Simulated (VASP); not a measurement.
# Ti3H2 (P-3m1) in VASP: further runs

Runs on Ti3H2. Level: PBE. Tasks: relaxation of cell and atoms, single point.

Program: VASP 6.6.1. These are calculated values, not measurements. Logs are shortened: lines on timing, memory, paths and dates and some standing lists are left out, and cuts for length are marked.

**1. The cell of the first run**

The structure is trigonal, space group P-3m1 (No. 164). The conventional cell has a = 2.982 Å, b = 2.982 Å, c = 7.528 Å, α = 90.00°, β = 90.00°, γ = 120.00°. Within 2.5 Å of Ti (site symmetry 3m) lie 1 H at 1.92 Å. Within 2.5 Å of Ti (site symmetry -3m) lie 6 H at 1.87 Å. Within 2.5 Å of H (site symmetry 3m) lie 4 Ti at 1.87 to 1.92 Å and 3 H at 2.24 Å.

**2. Relaxation of cell and atoms, PBE**

Contents of INCAR:

```
PREC = Accurate
ENCUT = 600
EDIFF = 1E-7
ISMEAR = 0
SIGMA = 0.1
LREAL = False
LASPH = True
NELM = 60
ALGO = Normal
ISIF = 3
LWAVE = False
LCHARG = False
GGA = PE
IBRION = 2
NSW = 100
EDIFFG = -0.01
```

Contents of KPOINTS:

```
regular mesh
0
Gamma
  12 12 4
```

Contents of POSCAR:

```
Ti3H2
1.0
    2.9818112952      0.0000000000      0.0000000000
   -1.4909056476      2.5823243309      0.0000000000
    0.0000000000      0.0000000000      7.5284984358
Ti H
3 2
Direct
    0.3333333333      0.6666666667      0.3499081522
    0.6666666667      0.3333333333      0.6500918478
    0.0000000000      0.0000000000      0.0000000000
    0.3333333333      0.6666666667      0.0953195686
    0.6666666667      0.3333333333      0.9046804314
```

Potentials or basis: VASP PAW PBE potentials, release 64 (Ti_sv, H).

Run with:

```sh
$ cat potpaw_PBE.64/Ti_sv/POTCAR potpaw_PBE.64/H/POTCAR > POTCAR
$ mpirun -np 1 vasp_std > vasp.out
```

OUTCAR:

```text
PREC = Accurate
   ENCUT = 600
   EDIFF = 1E-7
   ISMEAR = 0
   LREAL = False
   LASPH = True
   NELM = 60
   ISIF = 3
   GGA = PE
   IBRION = 2
   NSW = 100
   EDIFFG = -0.01

 ion  position               nearest neighbor table
   1  0.333  0.667  0.350-   2 2.84   2 2.84   2 2.84
   2  0.667  0.333  0.650-   1 2.84   1 2.84   1 2.84
   3  0.000  0.000  0.000-   4 1.87   5 1.87   4 1.87   5 1.87   5 1.87   4 1.87
   4  0.333  0.667  0.095-   3 1.87   3 1.87   3 1.87
   5  0.667  0.333  0.905-   3 1.87   3 1.87   3 1.87

  LATTYP: Found a hexagonal cell.
 ALAT       =     2.9818112952
 C/A-ratio  =     2.5248071358

  Lattice vectors:

 A1 = (   2.9818112952,   0.0000000000,   0.0000000000)
 A2 = (  -1.4909056476,   2.5823243309,   0.0000000000)
 A3 = (   0.0000000000,   0.0000000000,   7.5284984358)

Analysis of symmetry for initial positions (statically):
=====================================================================
 Subroutine PRICEL returns:
 Original cell was already a primitive cell.

 Routine SETGRP: Setting up the symmetry group for a
 hexagonal supercell.

 Subroutine GETGRP returns: Found 12 space group operations
 (whereof 12 operations were pure point group operations)
 out of a pool of 24 trial point group operations.

The static configuration has the point symmetry D_3d.

Analysis of symmetry for dynamics (positions and initial velocities):
=====================================================================
 Subroutine PRICEL returns:
 Original cell was already a primitive cell.

 Routine SETGRP: Setting up the symmetry group for a
 hexagonal supercell.

 Subroutine GETGRP returns: Found 12 space group operations
 (whereof 12 operations were pure point group operations)
 out of a pool of 24 trial point group operations.

The dynamic configuration has the point symmetry D_3d.

 Subroutine INISYM returns: Found 12 space group operations
 (whereof 12 operations are pure point group operations),
 and found     1 'primitive' translations

----------------------------------------------------------------------------------------

                                     Primitive cell

  volume of cell :      57.9695

  direct lattice vectors                    reciprocal lattice vectors
     2.981811295  0.000000000  0.000000000     0.335366628  0.193624013  0.000000000
    -1.490905648  2.582324331  0.000000000     0.000000000  0.387248026  0.000000000
     0.000000000  0.000000000  7.528498436     0.000000000  0.000000000  0.132828612

  length of vectors
     2.981811295  2.981811295  7.528498436     0.387248026  0.387248026  0.132828612

  position of ions in fractional coordinates (direct lattice)
     0.333333333  0.666666667  0.349908152
     0.666666667  0.333333333  0.650091848
     0.000000000  0.000000000  0.000000000
     0.333333333  0.666666667  0.095319569
     0.666666667  0.333333333  0.904680431

  ion indices of the primitive-cell ions
   primitive index   ion index
                 1           1
                 2           2
                 3           3
                 4           4
                 5           5

----------------------------------------------------------------------------------------

 KPOINTS: regular mesh

Automatic generation of k-mesh.
 Grid dimensions read from file:
 generate k-points for:   12   12    4

 Generating k-lattice:

  Cartesian coordinates                     Fractional coordinates (reciprocal lattice)
     0.027947219  0.016135334  0.000000000     0.083333333 -0.000000000  0.000000000
     0.000000000  0.032270669  0.000000000     0.000000000  0.083333333  0.000000000
     0.000000000  0.000000000  0.033207153     0.000000000  0.000000000  0.250000000

  Length of vectors
     0.032270669  0.032270669  0.033207153

  Shift w.r.t. Gamma in fractional coordinates (k-lattice)
     0.000000000  0.000000000  0.000000000

 Subroutine IBZKPT returns following result:
 ===========================================

 Found     69 irreducible k-points:

 Following reciprocal coordinates:
            Coordinates               Weight
  0.000000  0.000000  0.000000      1.000000
  0.083333  0.000000  0.000000      6.000000
  0.166667  0.000000  0.000000      6.000000
  0.250000  0.000000  0.000000      6.000000
  0.333333  0.000000  0.000000      6.000000
  0.416667  0.000000  0.000000      6.000000
[... 16 lines left out ...]
  0.166667  0.000000  0.250000      6.000000
  0.000000  0.166667  0.250000      6.000000
 [... further k-points ...]
   k-points           NKPTS =     69   k-points in BZ     NKDIM =     69   number of bands    NBANDS=     23
   number of dos      NEDOS =    301   number of ions     NIONS =      5
   total plane-waves  NPLWV =  34560
   dimension x,y,z NGX =    24 NGY =   24 NGZ =   60
   dimension x,y,z NGXF=    48 NGYF=   48 NGZF=  120
   ions per type =               3   2
   NGX,Y,Z   is equivalent  to a cutoff of  13.38, 13.38, 13.25 a.u.
   NGXF,Y,Z  is equivalent  to a cutoff of  26.76, 26.76, 26.50 a.u.
 SYSTEM =  unknown system
   PREC   = accura    normal or accurate (medium, high low for compatibility)
   ISTART =      0    job   : 0-new  1-cont  2-samecut
   ICHARG =      2    charge: 1-file 2-atom 10-const
   ISPIN  =      1    spin polarized calculation?
   LNONCOLLINEAR =      F non collinear calculations
   LSORBIT =      F    spin-orbit coupling
   LASPH  =      T    aspherical Exc in radial PAW
   ENCUT  =  600.0 eV  44.10 Ry    6.64 a.u.   5.96  5.96 15.04*2*pi/ulx,y,z
   NELM   =     60;   NELMIN=  2; NELMDL= -5     # of ELM steps
   EDIFF  = 0.1E-06   stopping-criterion for ELM
   LREAL  =      F    real-space projection
   EDIFFG = -.1E-01   stopping-criterion for IOM
   NSW    =    100    number of steps for IOM
   IBRION =      2    ionic relax: 0-MD 1-quasi-New 2-CG
   NFREE  =      1    steps in history (QN), initial steepest desc. (CG)
   ISIF   =      3    stress and relaxation
   ISYM   =      2    0-nonsym 1-usesym 2-fastsym
   POTIM  = 0.5000    time-step for ionic-motion
   TEBEG  =    0.0;   TEEND  =   0.0 temperature during run
   PSTRESS=    0.0 pullay stress
   NELECT =      38.0000    total number of electrons
   NUPDOWN=      -1.0000    fix difference up-down
   EMIN   =  10.00;   EMAX   =-10.00  energy-range for DOS
   EFERMI =   0.00;   METHOD = LEGACY
   ISMEAR =     0;   SIGMA  =   0.10  broadening in eV -4-tet -1-fermi 0-gaus
   EFERMI_NEDOS =   21; number of points for ismear=-14 and -15
   IALGO  =     38    algorithm
   IMIX   =      4    mixing-type and parameters
     AMIX     =   0.40;   BMIX     =  1.00
     AMIX_MAG =   1.60;   BMIX_MAG =  1.00
  volume/ion in A,a.u.               =      11.59        78.24
  Fermi-wavevector in a.u.,A,eV,Ry     =   1.422120  2.687417 27.516769  2.022425
  Thomas-Fermi vector in A             =   2.542858
   LORBIT       =      0    0 simple, 1 ext, 2 COOP (PROOUT), +10 PAW based schemes
   GGA     = PE    functional components
   LHFCALC =     F    Hartree Fock is set to
   AEXX    =    0.0000 exact exchange contribution
   IVDW    =     0    specifies the selected vdW correction
   LEPSILON=     F    determine dielectric tensor
   LRPA    =     F    only Hartree local field effects (RPA)
 conjugate gradient relaxation of ions
 non-spin polarized calculation
 Gauss-broadening in eV      SIGMA  =   0.10
  energy-cutoff  :      600.00
  volume of cell :       57.97
 maximum number of plane-waves:      1974
   NGX = 11   NGY = 11   NGZ = 31

--------------------------------------- Ionic step        1  -------------------------------------------

 number of electron      38.0000007 magnetization

 Free energy of the ion-electron system (eV)
  ---------------------------------------------------
  ext. energy  EPLUGINS =         0.00000000
  ---------------------------------------------------
  free energy    TOTEN  =       -31.53803906 eV

  energy without entropy =      -31.51482605  energy(sigma->0) =      -31.52643256

------------------------ aborting loop because EDIFF is reached ----------------------------------------

  FORCE on cell =-STRESS in cart. coord.  units (eV):
  Direction    XX          YY          ZZ          XY          YZ          ZX
  --------------------------------------------------------------------------------------
  -------------------------------------------------------------------------------------
  Total        0.0315689      0.0315689     -0.2208154      0.0000000      0.0000000      0.0000000
  in kB        0.8725118      0.8725118     -6.1029618      0.0000000      0.0000000      0.0000000
  external PRESSURE =      -1.4526461 kB  Pullay stress =       0.0000000 kB
[... 102 lines left out ...]
  energy  without entropy=      -31.5166343624  energy(sigma->0) =      -31.52800498

--------------------------------------- Ionic step        4  -------------------------------------------

 number of electron      38.0000006 magnetization

 Free energy of the ion-electron system (eV)
  ---------------------------------------------------
  ext. energy  EPLUGINS =         0.00000000
  ---------------------------------------------------
  free energy    TOTEN  =       -31.53943656 eV

  energy without entropy =      -31.51668889  energy(sigma->0) =      -31.52806273

 E-fermi :   7.6573     XC(G=0): -11.3753

 val. band max:        7.6533389618   @ k =   0.3333   0.0000   0.5000
 cond. band min:       7.6599507660   @ k =   0.3333   0.0833   0.2500
 fundamental gap:      0.0066118042
 Fermi energy:         7.6573188466

 k-point     1 :       0.0000    0.0000    0.0000
  band No.  band energies     occupation
      1     -49.3441      2.00000
      2     -49.1596      2.00000
      3     -49.0772      2.00000
      4     -25.6071      2.00000
      5     -25.5931      2.00000
      6     -25.4219      2.00000
[... 613 lines left out ...]
     22       8.4540      0.00000
     23       8.7545      0.00000

 [... further k-points ...]
[... 5 lines left out ...]
  --------------------------------------------------------------------------------------
  -------------------------------------------------------------------------------------
  Total       -0.0169469     -0.0169469      0.0037057      0.0000000     -0.0000000      0.0000000
  in kB       -0.4685866     -0.4685866      0.1024646      0.0000000     -0.0000000      0.0000000
  external PRESSURE =      -0.2782362 kB  Pullay stress =       0.0000000 kB
[... 20 lines left out ...]
  FREE ENERGIE OF THE ION-ELECTRON SYSTEM (eV)
  ---------------------------------------------------
  free  energy   TOTEN  =       -31.5394365634 eV

  energy  without entropy=      -31.5166888883  energy(sigma->0) =      -31.52806273

 reached required accuracy - stopping structural energy minimisation
```

Wall time 2.4 min (1 thread of Intel Xeon 6975P-C (Granite Rapids), shared host); peak memory 0.25 GiB.

What came out:

- Free energy: -31.5394 eV
- Relaxed volume: 11.59 Å³/atom
- Relaxed cell: a = 2.985 Å, b = 2.985 Å, c = 7.509 Å, α = 90.00°, β = 90.00°, γ = 120.00°
- Space group after relaxing (to 0.1 Å): P-3m1 (No. 164)
- Energy gained by relaxing: 0.3 meV/atom
- Ionic steps: 4
- Pressure after relaxing: 0.0 GPa
- Largest force after relaxing: 0.003 eV/Å
- Band gap on the k mesh: zero (bands 19 and 20 overlap by 1.04 eV)

Forces on the atoms (eV/Å):
```
Ti   0.000  0.000  0.002
Ti   0.000  0.000 -0.002
Ti   0.000  0.000  0.000
H    0.000  0.000  0.003
H    0.000  0.000 -0.003
```

The path:
| step | energy change (eV) | largest force (eV/Å) | pressure (GPa) | volume (Å³) |
| --- | --- | --- | --- | --- |
| 1 | 0.0000 | 0.1135 | -0.15 | 57.97 |
| 2 | -0.0012 | 0.0475 | 0.06 | 57.88 |
| 3 | -0.0013 | 0.0123 | 0.17 | 57.84 |
| 4 | -0.0014 | 0.0033 | -0.03 | 57.94 |

Final structure:
```
Ti H
1.0
     2.98505    0.00000    0.00000
    -1.49252    2.58513    0.00000
     0.00000    0.00000    7.50893
Ti H
3 2
Direct
  0.33333 0.66667 0.35115
  0.66667 0.33333 0.64885
  0.00000 0.00000 0.00000
  0.33333 0.66667 0.09532
  0.66667 0.33333 0.90468
```

Levels at points of the mesh, in eV from the Fermi level:
```
           k point  band 15  band 16  band 17  band 18  band 19  band 20  band 21  band 22  band 23
(0.00, 0.00, 0.00)    -4.62    -2.36    -0.31     0.19     0.19     0.85     0.85     0.86     0.88
(0.50, 0.00, 0.00)    -2.57    -1.67    -1.61    -0.91    -0.19    -0.03     0.99     1.08     1.42
(0.00, 0.00, 0.50)    -3.09    -3.00    -0.46     0.19     0.19     0.83     0.83     0.96     0.97
(0.50, 0.00, 0.50)    -2.29    -1.86    -1.85    -1.18     0.28     0.31     0.57     0.99     1.94
```

**3. Single point, PBE**

Contents of INCAR:

```
PREC = Accurate
ENCUT = 500
EDIFF = 1E-6
ISMEAR = 0
SIGMA = 0.1
LREAL = False
LASPH = True
NELM = 120
ALGO = Normal
ISIF = 2
LWAVE = False
LCHARG = True
GGA = PE
LELF = True
LVHAR = True
NBANDS = 27
GGA_COMPAT = False
```

Contents of KPOINTS:

```
Automatic mesh
0
Gamma
  6 6 2
```

POSCAR is that of step 2.

Potentials or basis: VASP PAW PBE potentials, release 64 (Ti_sv, H).

Run with:

```sh
$ cat potpaw_PBE.64/Ti_sv/POTCAR potpaw_PBE.64/H/POTCAR > POTCAR
$ mpirun -np 1 vasp_std > vasp.out
```

Wall time 21 s (1 thread of AMD EPYC 9R45 (Zen 5), shared host); peak memory 0.15 GiB.

It converged, with:

| Property | Result |
| --- | --- |
| Free energy | -31.5744 eV |
| Pressure | -0.6 GPa |
| Largest force | 0.030 eV/Å |
| Band gap on the k mesh | zero (bands 19 and 20 overlap by 0.94 eV) |

Forces on the atoms (eV/Å):
```
Ti   0.000  0.000  0.030
Ti   0.000  0.000 -0.030
Ti   0.000  0.000  0.000
H    0.000  0.000  0.004
H    0.000  0.000 -0.004
```

Stress tensor (GPa, compression positive):
```
-0.69  0.00  0.00
 0.00 -0.69  0.00
 0.00  0.00 -0.49
```

Levels at points of the mesh, in eV from the Fermi level:
```
           k point  band 16  band 17  band 18  band 19  band 20  band 21  band 22  band 23
(0.00, 0.00, 0.00)    -2.35    -0.32     0.20     0.20     0.81     0.88     0.88     0.89
(0.50, 0.00, 0.00)    -1.66    -1.60    -0.90    -0.20    -0.01     1.03     1.09     1.41
(0.00, 0.00, 0.50)    -2.99    -0.44     0.21     0.21     0.85     0.85     0.89     0.99
(0.50, 0.00, 0.50)    -1.85    -1.83    -1.17     0.28     0.33     0.59     0.96     1.97
```

Caveat: the k points lie up to 0.42 Å⁻¹ apart, too coarse for converged energies and pressures of a metal.

**4. Single point, PBE**

This run uses another cell than the first one, of 11.20 Å³/atom.

Contents of INCAR:

```
SYSTEM = Ti3H2
  PREC = Accurate
  ENCUT = 500
  EDIFF = 1E-6
  ISMEAR = 0
  SIGMA = 0.2
  LREAL = .FALSE.
  LASPH = .TRUE.
  NELM = 120
  ALGO = Normal
  ISIF = 2
  LWAVE = .FALSE.
  LCHARG = .FALSE.
  GGA = PE
  NBANDS = 27
  GGA_COMPAT = .FALSE.
```

Contents of KPOINTS:

```
Automatic mesh
0
G
  5 5 4
  0 0 0
```

Contents of POSCAR:

```
Ti3H2
1.0
    4.1934845554     -0.0000000033      0.0000000000
   -2.0967422749      3.6316641570      0.0000000000
    0.0000000000      0.0000000000      3.6785271812
Ti H
3 2
Direct
    0.6666666667      0.3333333333      0.3222841743
    0.3333333333      0.6666666667      0.6777158257
    0.0000000000      0.0000000000      0.0000000000
    0.6666666667      0.3333333333      0.8234198783
    0.3333333333      0.6666666667      0.1765801217
```

Run with:

```sh
$ cat potpaw_PBE.64/Ti_sv/POTCAR potpaw_PBE.64/H/POTCAR > POTCAR
$ mpirun -np 1 vasp_std > vasp.out
```

Run time: 24 s. Hardware: 1 thread of AMD EPYC 9R45 (Zen 5), shared host; peak memory 0.14 GiB.

It converged, with:

| Property | Result |
| --- | --- |
| Free energy | -29.4695 eV |
| Pressure | -0.2 GPa |
| Band gap on the k mesh | zero (bands 19 and 20 overlap by 1.21 eV) |

Forces on the atoms (eV/Å):
```
Ti   0.000  0.000  0.002
Ti   0.000  0.000 -0.002
Ti   0.000  0.000  0.000
H    0.000  0.000 -0.002
H    0.000  0.000  0.002
```

Levels at points of the mesh, in eV from the Fermi level:
```tsv
k point	band 15	band 16	band 17	band 18	band 19	band 20	band 21	band 22	band 23	band 24
(0.00, 0.00, 0.00)	-1.77	-0.68	-0.68	-0.50	-0.50	-0.20	-0.20	2.15	2.42	2.42
(0.00, 0.00, 0.50)	-2.05	-2.05	-0.62	-0.62	-0.47	-0.47	0.73	1.18	2.82	3.15
```

Caveat: the k points lie up to 0.43 Å⁻¹ apart, too coarse for converged energies and pressures of a metal.

**5. The runs side by side**

| task | cell | k mesh | cutoff (eV) | smearing | gap on the mesh (eV) | pressure (GPa) |
| --- | --- | --- | --- | --- | --- | --- |
| relaxation of cell and atoms | relaxed from a = 2.982, b = 2.982, c = 7.528 Å, angles 90.0, 90.0, 120.0°, 5 atoms, atomic positions A | 12 × 12 × 4 | 600 | gaussian 0.1 eV | none | 0.0 |
| single point | a = 2.982, b = 2.982, c = 7.528 Å, angles 90.0, 90.0, 120.0°, 5 atoms, atomic positions A | 6 × 6 × 2 | 500 | gaussian 0.1 eV | none | -0.6 |
| single point | a = 4.193, b = 4.193, c = 3.679 Å, angles 90.0, 90.0, 120.0°, 5 atoms, atomic positions B | 5 × 5 × 4 | 500 | gaussian 0.2 eV | none | -0.2 |

Alike in all rows: level PBE; potentials or basis VASP PAW PBE potentials, release 64 (Ti_sv, H); no spin polarisation.

Caveats: some runs use coarse meshes.

Absolute energies hang on the potentials; compare differences alone.
